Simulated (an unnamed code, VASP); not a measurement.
# Two plane-wave programs on Cd8I15

```
Cd I
1.0
     8.66032    0.00000    0.00000
    -4.33016    7.50005    0.00000
     0.00000    0.00000   15.61701
Cd I
8 15
Cartesian
  0.0000 2.7047 7.7095
  -1.9878 6.1477 7.7095
  4.3302 2.5000 7.9351
  1.9878 6.1477 7.7095
  2.1635 1.2491 -0.0118
  0.0000 5.0000 -0.0106
  6.4968 1.2491 -0.0118
  4.3302 5.0019 -0.0118
  -2.1482 3.7598 9.6091
  4.3302 -0.0195 9.6091
  2.1482 3.7598 9.6091
  0.0000 0.0000 1.7108
  -2.1643 3.7505 1.7093
  4.3302 -0.0009 1.7093
  2.1643 3.7505 1.7093
  2.1668 1.2510 6.2004
  0.0000 5.0000 5.8220
  6.4935 1.2510 6.2004
  4.3302 4.9981 6.2004
  0.0000 2.5009 13.8840
  -2.1643 6.2496 13.8840
  4.3302 2.5000 13.8845
  2.1643 6.2496 13.8840
```

Change from the starting cell: I vacancy (site a), charge +0, atoms relaxed at the host's cell.

Alike in both runs: functional PBE; k mesh 2 × 2 × 2; occupations gaussian, width 0.01 eV; collinear spin.

The unnamed code relaxed the structure, and its values are those at the end. VASP's run is a single point on that final structure, the one shown.

```csv
,VASP,unnamed code
version,VASP 6.6.1,unnamed code
potentials or method,"VASP PAW PBE potentials, release 64 (Cd, I)","scalar-relativistic, plane waves, PAW"
plane-wave cutoff (eV),520,420
valence electrons in the cell,201,415
```

VASP gave:

- gap on the k mesh at the Fermi level (eV): none
- rms of the force components (eV/Å): 0.011
- net moment per atom (μB): 0.02
- size of the moment on the site where the two differ most (μB): 0.05

Q: Estimate the unnamed code's values.

A: gap on the k mesh at the Fermi level (eV): none; rms of the force components (eV/Å): 0.004; net moment per atom (μB): 0.02; size of the moment on the site where the two differ most (μB): 0.05.

Site moments also hang on the region over which each program counts them. A gap of «none» marks a metal or a gap that the smearing closes. VASP's potentials hold 201 valence electrons a cell and the unnamed code's 415, so a difference there can come from the potentials and not from the codes.

The k mesh is coarse, so the values compare programs but aren't converged. Spin-orbit coupling is off throughout.
